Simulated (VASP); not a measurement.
# Cu6H in VASP: a series of runs

Cu6H is run at these levels: PBE; tasks: single point.

All numbers are computed with VASP 6.6.1; they aren't measurements. Logs are shortened: lines on timing, memory, paths and dates and some standing lists are left out, and cuts for length are marked.

## Step 1: The cell of the first run

The cell holds a slab with vacuum, 14 atoms: a = 5.133 Å, b = 5.133 Å, c = 21.529 Å, α = 90.00°, β = 90.00°, γ = 90.00°.

## Step 2: Single point, PBE

Input file INCAR:

```
SYSTEM = Cu6H
PREC = Accurate
ENCUT = 520
EDIFF = 1E-6
ISMEAR = 0
SIGMA = 0.1
LREAL = .False.
LASPH = .True.
NELM = 60
ALGO = Normal
ISIF = 2
LWAVE = .False.
LCHARG = .False.
LDIPOL = .True.
IDIPOL = 3
DIPOL = 0.5 0.5 0.297
GGA = PE
NBANDS = 80
```

Input file KPOINTS:

```
Automatic mesh
0
Gamma
  5 5 1
  0 0 0
```

Input file POSCAR:

```
Cu6H
1.0
    5.1332392722      0.0000000000      0.0000000000
    0.0000000000      5.1332392722      0.0000000000
    0.0000000000      0.0000000000     21.5289058579
Cu H
12 2
Direct
    0.2500000000      0.2500000000      0.1857967157
    0.2500000000      0.7500000000      0.1857967157
    0.7500000000      0.2500000000      0.1857967157
    0.7500000000      0.7500000000      0.1857967157
    0.0000000000      0.0000000000      0.2677566944
    0.0000000000      0.5000000000      0.2677566944
    0.5000000000      0.0000000000      0.2677566944
    0.5000000000      0.5000000000      0.2677566944
    0.2500000000      0.2500000000      0.3497114952
    0.2500000000      0.7500000000      0.3497114952
    0.7500000000      0.2500000000      0.3497114952
    0.7500000000      0.7500000000      0.3497114952
    0.1349654246      1.0000000000      0.4704793604
    0.3650345754      1.0000000000      0.4704793604
```

Potentials or basis: VASP PAW PBE potentials, release 64 (Cu, H).

Launch:

```
cat potpaw_PBE.64/Cu/POTCAR potpaw_PBE.64/H/POTCAR > POTCAR
mpirun -np 1 vasp_std > vasp.out
```

OUTCAR:

```text
SYSTEM = Cu6H
   PREC = Accurate
   ENCUT = 520
   EDIFF = 1E-6
   ISMEAR = 0
   LREAL = .False.
   LASPH = .True.
   NELM = 60
   ISIF = 2
   GGA = PE

 ion  position               nearest neighbor table
   1  0.250  0.250  0.186-   5 2.53   6 2.53   7 2.53   8 2.53   2 2.57   3 2.57   2 2.57   3 2.57

   2  0.250  0.750  0.186-   5 2.53   6 2.53   7 2.53   8 2.53   1 2.57   4 2.57   1 2.57   4 2.57

   3  0.750  0.250  0.186-   5 2.53   6 2.53   7 2.53   8 2.53   1 2.57   4 2.57   4 2.57   1 2.57

   4  0.750  0.750  0.186-   5 2.53   6 2.53   7 2.53   8 2.53   2 2.57   3 2.57   3 2.57   2 2.57

   5  0.000  0.000  0.268-   9 2.53  10 2.53  11 2.53  12 2.53   1 2.53   2 2.53   3 2.53   4 2.53
                             6 2.57   7 2.57   6 2.57   7 2.57
   6  0.000  0.500  0.268-   9 2.53  10 2.53  11 2.53  12 2.53   1 2.53   2 2.53   3 2.53   4 2.53
                             5 2.57   8 2.57   5 2.57   8 2.57
   7  0.500  0.000  0.268-   9 2.53  10 2.53  11 2.53  12 2.53   1 2.53   2 2.53   3 2.53   4 2.53
                             5 2.57   8 2.57   8 2.57   5 2.57
   8  0.500  0.500  0.268-   9 2.53  10 2.53  11 2.53  12 2.53   1 2.53   2 2.53   3 2.53   4 2.53
                             6 2.57   7 2.57   7 2.57   6 2.57
   9  0.250  0.250  0.350-   5 2.53   6 2.53   7 2.53   8 2.53  10 2.57  11 2.57  10 2.57  11 2.57

  10  0.250  0.750  0.350-   5 2.53   6 2.53   7 2.53   8 2.53   9 2.57  12 2.57   9 2.57  12 2.57

  11  0.750  0.250  0.350-   5 2.53   6 2.53   7 2.53   8 2.53   9 2.57  12 2.57  12 2.57   9 2.57

  12  0.750  0.750  0.350-   5 2.53   6 2.53   7 2.53   8 2.53  10 2.57  11 2.57  11 2.57  10 2.57

  13  0.135  0.000  0.470-
  14  0.365  0.000  0.470-

  LATTYP: Found a simple tetragonal cell.
 ALAT       =     5.1332392722
 C/A-ratio  =     4.1940195491

  Lattice vectors:

 A1 = (   5.1332392722,   0.0000000000,   0.0000000000)
 A2 = (   0.0000000000,   5.1332392722,   0.0000000000)
 A3 = (   0.0000000000,   0.0000000000,  21.5289058579)

Analysis of symmetry for initial positions (statically):
=====================================================================
 Subroutine PRICEL returns:
 Original cell was already a primitive cell.

 Routine SETGRP: Setting up the symmetry group for a
 simple tetragonal supercell.

 Subroutine GETGRP returns: Found  4 space group operations
 (whereof  2 operations were pure point group operations)
 out of a pool of 16 trial point group operations.

The static configuration has the point symmetry C_1h.
 The point group associated with its full space group is C_2v.

Analysis of symmetry for dynamics (positions and initial velocities):
=====================================================================
 Subroutine PRICEL returns:
 Original cell was already a primitive cell.

 Routine SETGRP: Setting up the symmetry group for a
 simple tetragonal supercell.

 Subroutine GETGRP returns: Found  4 space group operations
 (whereof  2 operations were pure point group operations)
 out of a pool of 16 trial point group operations.

The dynamic configuration has the point symmetry C_1h.
 The point group associated with its full space group is C_2v.

 Subroutine INISYM returns: Found  4 space group operations
 (whereof  2 operations are pure point group operations),
 and found     1 'primitive' translations

----------------------------------------------------------------------------------------

                                     Primitive cell

  volume of cell :     567.2898

  direct lattice vectors                    reciprocal lattice vectors
     5.133239272  0.000000000  0.000000000     0.194808764  0.000000000  0.000000000
     0.000000000  5.133239272  0.000000000     0.000000000  0.194808764  0.000000000
     0.000000000  0.000000000 21.528905858     0.000000000  0.000000000  0.046449179

  length of vectors
     5.133239272  5.133239272 21.528905858     0.194808764  0.194808764  0.046449179

  position of ions in fractional coordinates (direct lattice)
     0.250000000  0.250000000  0.185796716
     0.250000000  0.750000000  0.185796716
     0.750000000  0.250000000  0.185796716
     0.750000000  0.750000000  0.185796716
     0.000000000  0.000000000  0.267756694
     0.000000000  0.500000000  0.267756694
     0.500000000  0.000000000  0.267756694
     0.500000000  0.500000000  0.267756694
     0.250000000  0.250000000  0.349711495
     0.250000000  0.750000000  0.349711495
     0.750000000  0.250000000  0.349711495
     0.750000000  0.750000000  0.349711495
     0.134965425  0.000000000  0.470479360
     0.365034575  0.000000000  0.470479360

  ion indices of the primitive-cell ions
   primitive index   ion index
                 1           1
                 2           2
                 3           3
                 4           4
                 5           5
                 6           6
                 7           7
                 8           8
                 9           9
                10          10
                11          11
                12          12
                13          13
                14          14

----------------------------------------------------------------------------------------

 KPOINTS: Automatic mesh

Automatic generation of k-mesh.
 Grid dimensions read from file:
 generate k-points for:    5    5    1

 Generating k-lattice:

  Cartesian coordinates                     Fractional coordinates (reciprocal lattice)
     0.038961753  0.000000000  0.000000000     0.200000000  0.000000000  0.000000000
     0.000000000  0.038961753  0.000000000     0.000000000  0.200000000  0.000000000
     0.000000000  0.000000000  0.046449179     0.000000000  0.000000000  1.000000000

  Length of vectors
     0.038961753  0.038961753  0.046449179

  Shift w.r.t. Gamma in fractional coordinates (k-lattice)
     0.000000000  0.000000000  0.000000000

 Subroutine IBZKPT returns following result:
 ===========================================

 Found      9 irreducible k-points:

 Following reciprocal coordinates:
            Coordinates               Weight
  0.000000  0.000000  0.000000      1.000000
  0.200000  0.000000  0.000000      2.000000
  0.000000  0.200000  0.000000      2.000000
  0.400000  0.000000  0.000000      2.000000
  0.000000  0.400000  0.000000      2.000000
  0.200000  0.200000  0.000000      4.000000
  0.400000  0.200000  0.000000      4.000000
 -0.200000  0.400000  0.000000      4.000000
  0.400000  0.400000  0.000000      4.000000
   k-points           NKPTS =      9   k-points in BZ     NKDIM =      9   number of bands    NBANDS=     80
   number of dos      NEDOS =    301   number of ions     NIONS =     14
   total plane-waves  NPLWV = 256000
   dimension x,y,z NGX =    40 NGY =   40 NGZ =  160
   dimension x,y,z NGXF=    80 NGYF=   80 NGZF=  320
   ions per type =              12   2
   NGX,Y,Z   is equivalent  to a cutoff of  12.95, 12.95, 12.36 a.u.
   NGXF,Y,Z  is equivalent  to a cutoff of  25.91, 25.91, 24.71 a.u.
 SYSTEM =  Cu6H
   PREC   = accura    normal or accurate (medium, high low for compatibility)
   ISTART =      0    job   : 0-new  1-cont  2-samecut
   ICHARG =      2    charge: 1-file 2-atom 10-const
   ISPIN  =      1    spin polarized calculation?
   LNONCOLLINEAR =      F non collinear calculations
   LSORBIT =      F    spin-orbit coupling
   LASPH  =      T    aspherical Exc in radial PAW
   ENCUT  =  520.0 eV  38.22 Ry    6.18 a.u.   9.54  9.54 40.03*2*pi/ulx,y,z
   NELM   =     60;   NELMIN=  2; NELMDL= -5     # of ELM steps
   EDIFF  = 0.1E-05   stopping-criterion for ELM
   LREAL  =      F    real-space projection
   EDIFFG = 0.1E-04   stopping-criterion for IOM
   NSW    =      0    number of steps for IOM
   IBRION =     -1    ionic relax: 0-MD 1-quasi-New 2-CG
   NFREE  =      0    steps in history (QN), initial steepest desc. (CG)
   ISIF   =      2    stress and relaxation
   ISYM   =      2    0-nonsym 1-usesym 2-fastsym
   POTIM  = 0.5000    time-step for ionic-motion
   TEBEG  =    0.0;   TEEND  =   0.0 temperature during run
   PSTRESS=    0.0 pullay stress
   NELECT =     134.0000    total number of electrons
   NUPDOWN=      -1.0000    fix difference up-down
   EMIN   =  10.00;   EMAX   =-10.00  energy-range for DOS
   EFERMI =   0.00;   METHOD = LEGACY
   ISMEAR =     0;   SIGMA  =   0.10  broadening in eV -4-tet -1-fermi 0-gaus
   EFERMI_NEDOS =   21; number of points for ismear=-14 and -15
   IALGO  =     38    algorithm
   IMIX   =      4    mixing-type and parameters
     AMIX     =   0.40;   BMIX     =  1.00
     AMIX_MAG =   1.60;   BMIX_MAG =  1.00
  volume/ion in A,a.u.               =      40.52       273.45
  Fermi-wavevector in a.u.,A,eV,Ry     =   1.011987  1.912377 13.933957  1.024117
  Thomas-Fermi vector in A             =   2.145069
   LORBIT       =      0    0 simple, 1 ext, 2 COOP (PROOUT), +10 PAW based schemes
   GGA     = PE    functional components
   LHFCALC =     F    Hartree Fock is set to
   AEXX    =    0.0000 exact exchange contribution
   IVDW    =     0    specifies the selected vdW correction
   LEPSILON=     F    determine dielectric tensor
   LRPA    =     F    only Hartree local field effects (RPA)
 non-spin polarized calculation
 Gauss-broadening in eV      SIGMA  =   0.10
  energy-cutoff  :      520.00
  volume of cell :      567.29
 maximum number of plane-waves:     15381
 NGX is ok and might be reduce to    40

 dipolmoment           0.000000      0.000000      0.025872 electrons x Angstroem

 number of electron     133.9999770 magnetization

 dipolmoment           0.000000      0.000000     -0.035019 electrons x Angstroem

 Free energy of the ion-electron system (eV)
  ---------------------------------------------------
  ext. energy  EPLUGINS =         0.00000000
  ---------------------------------------------------
  free energy    TOTEN  =       -45.27761185 eV

  energy without entropy =      -45.25674626  energy(sigma->0) =      -45.26717906

 E-fermi :  -1.3326     XC(G=0):  -4.3253

 val. band max:       -1.3514787845   @ k =   0.0000   0.0000   0.0000
 cond. band min:      -1.3124180427   @ k =   0.2000   0.0000   0.0000
 fundamental gap:      0.0390607418
 Fermi energy:        -1.3326215219

 k-point     1 :       0.0000    0.0000    0.0000
  band No.  band energies     occupation
      1      -9.7296      2.00000
      2      -7.2626      2.00000
      3      -6.2771      2.00000
      4      -6.2004      2.00000
      5      -6.1978      2.00000
      6      -5.9202      2.00000
[... 71 lines left out ...]
     78       2.5177      0.00000
     79       2.8712      0.00000

 k-point     2 :       0.2000    0.0000    0.0000
  band No.  band energies     occupation
      1      -9.4964      2.00000
      2      -7.0738      2.00000
      3      -6.7187      2.00000
      4      -6.2157      2.00000
      5      -6.0452      2.00000
      6      -5.8564      2.00000
[... 71 lines left out ...]
     78       2.8163      0.00000
     79       3.0857      0.00000
[... 490 lines left out ...]
     78       3.5596      0.00000
     79       3.6965      0.00000

 k-point     9 :       0.4000    0.4000    0.0000
  band No.  band energies     occupation
      1      -7.9638      2.00000
      2      -7.0554      2.00000
      3      -7.0414      2.00000
      4      -6.3768      2.00000
      5      -6.2579      2.00000
      6      -5.7447      2.00000
[... 71 lines left out ...]
     78       4.4674      0.00000
     79       4.4716      0.00000
 [bands above 79 left out]

------------------------ aborting loop because EDIFF is reached ----------------------------------------

 vacuum level on the upper side and lower side of the slab       (xc-potential included)        -0.225         0.025

  FORCE on cell =-STRESS in cart. coord.  units (eV):
  Direction    XX          YY          ZZ          XY          YZ          ZX
  --------------------------------------------------------------------------------------
  -------------------------------------------------------------------------------------
  Total       -9.5079547     -4.6053420      0.4250075      0.0000000      0.0000000      0.0000000
  in kB      -26.8529937    -13.0067111      1.2003341      0.0000000      0.0000000      0.0000000
  external PRESSURE =     -12.8864569 kB  Pullay stress =       0.0000000 kB

 VOLUME and BASIS-vectors are now :
 -----------------------------------------------------------------------------
  energy-cutoff  :      520.00
  volume of cell :      567.29
      direct lattice vectors                 reciprocal lattice vectors
     5.133239272  0.000000000  0.000000000     0.194808764  0.000000000  0.000000000
     0.000000000  5.133239272  0.000000000     0.000000000  0.194808764  0.000000000
     0.000000000  0.000000000 21.528905858     0.000000000  0.000000000  0.046449179

 POSITION                                       TOTAL-FORCE (eV/Angst)
 -----------------------------------------------------------------------------------
      1.28331      1.28331      4.00000         0.000000     -0.001231     -0.052629
      1.28331      3.84993      4.00000         0.000000      0.001231     -0.052629
      3.84993      1.28331      4.00000         0.000000     -0.000138     -0.038491
      3.84993      3.84993      4.00000         0.000000      0.000138     -0.038491
      0.00000      0.00000      5.76451         0.012542      0.000000     -0.003492
      0.00000      2.56662      5.76451         0.013136      0.000000      0.018080
      2.56662      0.00000      5.76451        -0.012542      0.000000     -0.003492
      2.56662      2.56662      5.76451        -0.013136      0.000000      0.018080
      1.28331      1.28331      7.52891         0.000000     -0.002280      0.075216
      1.28331      3.84993      7.52891         0.000000      0.002280      0.075216
      3.84993      1.28331      7.52891         0.000000      0.007298      0.012648
      3.84993      3.84993      7.52891         0.000000     -0.007298      0.012648
      0.69281      0.00000     10.12891         4.394527      0.000000     -0.011332
      1.87381      0.00000     10.12891        -4.394527      0.000000     -0.011332
 -----------------------------------------------------------------------------------
    total drift:                               -0.000000      0.000000      0.000452

  FREE ENERGIE OF THE ION-ELECTRON SYSTEM (eV)
  ---------------------------------------------------
  free  energy   TOTEN  =       -45.2776118478 eV

  energy  without entropy=      -45.2567462638  energy(sigma->0) =      -45.26717906

 vacuum level on the upper side and lower side of the slab         2.930         3.186
```

Run time: 21 min. Hardware: 1 thread of Intel Xeon Platinum 8488C (Sapphire Rapids), shared host; peak memory 0.71 GiB.

What came out:

* Free energy: -45.2776 eV
* Largest force: 4.395 eV/Å
* Band gap on the k mesh: zero (bands 67 and 68 overlap by 1.12 eV)

Forces in eV/Å, atoms in the order of the input:
```
Cu   0.000 -0.001 -0.053
Cu   0.000  0.001 -0.053
Cu   0.000  0.000 -0.038
Cu   0.000  0.000 -0.038
Cu   0.013  0.000 -0.003
Cu   0.013  0.000  0.018
Cu  -0.013  0.000 -0.003
Cu  -0.013  0.000  0.018
Cu   0.000 -0.002  0.075
Cu   0.000  0.002  0.075
Cu   0.000  0.007  0.013
Cu   0.000 -0.007  0.013
H    4.395  0.000 -0.011
H   -4.395  0.000 -0.011
```

## Step 3: Single point, PBE

Input file INCAR:

```
SYSTEM = Cu6H
ALGO = Normal
DIPOL = 0.5 0.5 0.303
EDIFF = 1E-7
ENCUT = 520
GGA = PE
IDIPOL = 3
ISIF = 2
ISMEAR = 0
LASPH = .TRUE.
LCHARG = .FALSE.
LDIPOL = .TRUE.
LREAL = .FALSE.
LWAVE = .FALSE.
NBANDS = 80
NELM = 100
PREC = Accurate
SIGMA = 0.1
```

Input file KPOINTS:

```
k-points
0
G
  5 5 1
  0 0 0
```

POSCAR: that of step 2 with these lines changed.

```diff
@@ -20,3 +20,3 @@
     0.7500000000      0.7500000000      0.3497114952
-    0.1349654246      1.0000000000      0.4704793604
-    0.3650345754      1.0000000000      0.4704793604
+    0.1349654246      1.0000000000      0.5169285393
+    0.3650345754      1.0000000000      0.5169285393
```

Potentials or basis: VASP PAW PBE potentials, release 64 (Cu, H).

Launch:

```
cat potpaw_PBE.64/Cu/POTCAR potpaw_PBE.64/H/POTCAR > POTCAR
mpirun -np 1 vasp_std > vasp.out
```

Run time: 25 min. Hardware: 1 thread of Intel Xeon Platinum 8488C (Sapphire Rapids), shared host; peak memory 0.71 GiB.

Results (log left out):

* Free energy: -45.2788 eV
* Largest force: 4.650 eV/Å
* Band gap on the k mesh: zero (bands 67 and 68 overlap by 1.15 eV)

Forces on the atoms (eV/Å):
```
Cu   0.000  0.000 -0.036
Cu   0.000  0.000 -0.036
Cu   0.000  0.000 -0.034
Cu   0.000  0.000 -0.034
Cu   0.003  0.000  0.001
Cu   0.002  0.000  0.002
Cu  -0.003  0.000  0.001
Cu  -0.002  0.000  0.002
Cu   0.000  0.000  0.039
Cu   0.000  0.000  0.039
Cu   0.000  0.000  0.028
Cu   0.000  0.000  0.028
H    4.650  0.000 -0.001
H   -4.650  0.000 -0.001
```

Levels at points of the mesh, in eV from the Fermi level:
| k point | band 64 | band 65 | band 66 | band 67 | band 68 | band 69 | band 70 | band 71 |
| --- | --- | --- | --- | --- | --- | --- | --- | --- |
| (0.00, 0.00, 0.00) | -0.88 | -0.21 | -0.21 | -0.09 | -0.09 | -0.03 | -0.03 | 1.28 |

(Continued in part 2 of 2.)

The gap in the log of VASP goes by the Fermi energy; the results here count the filled bands.